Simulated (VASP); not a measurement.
**Al15ZnO24 (a cell with a defect): single point with PBE**

Al15ZnO24 (a cell with a defect):

```xyz
40
Lattice="2.4039 1.3879 4.3742 -4.8079 2.7758 8.7484 0.0000 -5.5517 8.7484" Properties=species:S:1:pos:R:3 pbc="T T T"
Al    0.0196    0.0158    8.5408
Al    0.0042    0.0027    1.9427
Al    0.0161    0.0048    4.6082
Al    0.0078   -2.7919   12.8830
Al   -0.0011   -2.7849   15.5586
Al    0.0191   -2.7691    6.3161
Al    0.0151   -2.7886    8.9894
Al   -2.4239    1.3904   12.8925
Al   -2.3903    1.3956   15.5614
Al   -2.3953    1.3876    6.3073
Al   -2.4177    1.4091    8.9889
Al   -2.3933   -1.3847   17.2529
Al   -2.3998   -1.3834   19.9268
Al   -2.3972   -1.3929   10.6858
Al   -2.3991   -1.4000   13.3771
Zn    0.0149   -0.0019   11.2833
O     0.9451   -1.3835    5.4606
O     1.6863    0.1207    7.6548
O    -1.6598   -0.0536    5.3961
O     0.7434    1.5027    5.4642
O    -0.6000   -1.5107    7.6755
O    -0.9347    1.3801    7.6443
O     0.9402   -4.1661    9.8398
O     1.6712   -2.6602   12.0239
O    -1.6634   -2.8903    9.8290
O     0.7978   -1.2988    9.7895
O    -0.7249   -4.2776   12.0123
O    -1.0001   -1.4856   12.0522
O    -1.5246   -0.0313    9.7535
O    -0.7969    1.6151   12.0374
O    -4.0715    1.2860    9.8597
O    -1.6654    2.8913    9.8413
O    -3.1273   -0.1147   12.0249
O    -3.3316    2.7889   12.0338
O    -1.4677   -2.7791   14.2306
O    -0.7465   -1.2951   16.4020
O    -4.0596   -1.5037   14.2182
O    -1.6588    0.1145   14.2040
O    -3.1411   -2.8685   16.4006
O    -3.2965   -0.0178   16.3886
```

| Quantity | Value |
| --- | --- |
| Program | VASP 6.6.1 |
| Task | single point |
| Functional | PBE |
| Potentials or basis | VASP PAW PBE potentials, release 64 (Al, Zn, O) |
| Cutoff | 520 eV |
| k mesh | 1 × 1 × 1, shifted |
| Occupations | fermi-dirac, width 0.01 eV |
| Spin | no spin polarisation |

The pressure is 3.1 GPa. The largest force is 0.072 eV/Å. The band gap on the k mesh is zero (an odd number of electrons rules out a gap without spin polarisation).

Forces in eV/Å, atoms in the order of the input:
```
Al  -0.006 -0.005 -0.019
Al  -0.001  0.002 -0.008
Al   0.000 -0.005  0.009
Al   0.003 -0.004 -0.011
Al   0.004  0.009  0.002
Al  -0.002  0.002 -0.011
Al  -0.010  0.001  0.011
Al  -0.003  0.000 -0.011
Al   0.006 -0.007  0.005
Al   0.002 -0.009 -0.010
Al  -0.002  0.003  0.015
Al  -0.002  0.001 -0.007
Al  -0.002  0.006  0.010
Al   0.017  0.007  0.000
Al   0.000  0.008  0.005
Zn  -0.009  0.013 -0.007
O   -0.001  0.002 -0.003
O   -0.003  0.003  0.004
O    0.009  0.018 -0.014
O    0.002  0.001 -0.001
O    0.066 -0.004  0.028
O    0.006 -0.004  0.006
O    0.002 -0.004 -0.003
O    0.001 -0.003  0.000
O   -0.001 -0.003  0.001
O    0.018 -0.026 -0.025
O   -0.003  0.001 -0.001
O   -0.032 -0.054  0.019
O   -0.015  0.000 -0.024
O   -0.026  0.049  0.025
O   -0.001  0.003  0.002
O    0.000 -0.004 -0.003
O   -0.007  0.003 -0.002
O    0.004  0.003  0.002
O   -0.002  0.001  0.003
O   -0.006 -0.009  0.001
O   -0.001  0.003  0.004
O   -0.002 -0.003  0.006
O   -0.003  0.004  0.003
O    0.003  0.000  0.000
```

Stress tensor (GPa, compression positive):
```
 3.43 -0.07 -0.22
-0.07  3.25 -0.11
-0.22 -0.11  2.65
```

Levels at points of the mesh, in eV from the Fermi level:
| k point | band 96 | band 97 | band 98 | band 99 | band 100 | band 101 | band 102 | band 103 | band 104 | band 105 |
| --- | --- | --- | --- | --- | --- | --- | --- | --- | --- | --- |
| (0.25, 0.25, 0.25) | -0.66 | -0.57 | -0.46 | -0.37 | -0.11 | 0.00 | 6.36 | 8.20 | 8.91 | 8.96 |

It took 4.4 min on 1 thread of Intel(R) Xeon(R) Processor (Emerald Rapids) (shared host), peak memory 0.55 GiB.

Caveat: the k points lie up to 1.22 Å⁻¹ apart, too coarse for converged energies and pressures of a metal; an odd number of electrons without spin polarisation forces a metal; a magnetic or distorted state may lie lower.
